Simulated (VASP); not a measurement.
Runs of VASP 6.6.1 on NaCl. The structure is that of space group Fm-3m (No. 225), or close to it. The cells are those of the table. 

| task | cell | k mesh | smearing | gap on the mesh (eV) | pressure (GPa) |
| --- | --- | --- | --- | --- | --- |
| single point | a = 3.409 Å, angles 60.0°, 2 atoms | 12 × 12 × 12 | gaussian 0.02 eV | 6.82 | 30.5 |
| single point | a = 3.409 Å, angles 60.0°, 2 atoms | 8 × 8 × 8 | gaussian 0.02 eV | 6.82 | 30.5 |
| single point | a = 3.974 Å, angles 60.0°, 2 atoms | 6 × 6 × 6 | gaussian 0.1 eV | 4.97 | -1.7 |
| single point | a = 3.682 Å, angles 60.0°, 2 atoms | 12 × 12 × 12 | gaussian 0.02 eV | 5.99 | 7.3 |
| single point | a = 3.238 Å, angles 60.0°, 2 atoms | 12 × 12 × 12 | gaussian 0.02 eV | (a) | 61.1 |
| relaxation of cell and atoms | relaxed to 30 GPa from a = 3.409 Å, angles 60.0°, 2 atoms | 8 × 8 × 8 | gaussian 0.02 eV | 6.84 | 30.0 |
| single point | a = 3.311 Å, angles 60.0°, 2 atoms | 12 × 12 × 12 | gaussian 0.02 eV | 6.45 | (b) |
| single point | a = 3.521 Å, angles 60.0°, 2 atoms | 12 × 12 × 12 | gaussian 0.02 eV | 6.77 | 18.3 |

Alike in all rows: level PBEsol+D3(BJ); potentials or basis VASP PAW PBE potentials, release 64 (Na_pv, Cl); no spin polarisation; cutoff (eV) 500.

Question: Estimate the missing entries.

Answer: (a) 6.11; (b) 45.8.

Caveats: the PAW data sets were made with another functional, which shifts forces and pressure a little; the cell stands under pressure (at least some runs); the cell is relaxed towards a set pressure, so the run minimises the enthalpy, not the energy (at least some runs).

A k mesh can miss the band edges.

Wall time of the runs with 2 atoms in the input: PBEsol+D3(BJ) single point (7 runs), 7.1 to 23 s each; PBEsol+D3(BJ) cell relaxation, 22 s. They ran on one MPI rank of Intel Xeon (Emerald Rapids) or Intel Xeon 8481C. Launch command: `mpirun -np 1 vasp_std > vasp.out`. Each time covers all that its run computed. The hosts were shared with other jobs, which can slow a run.
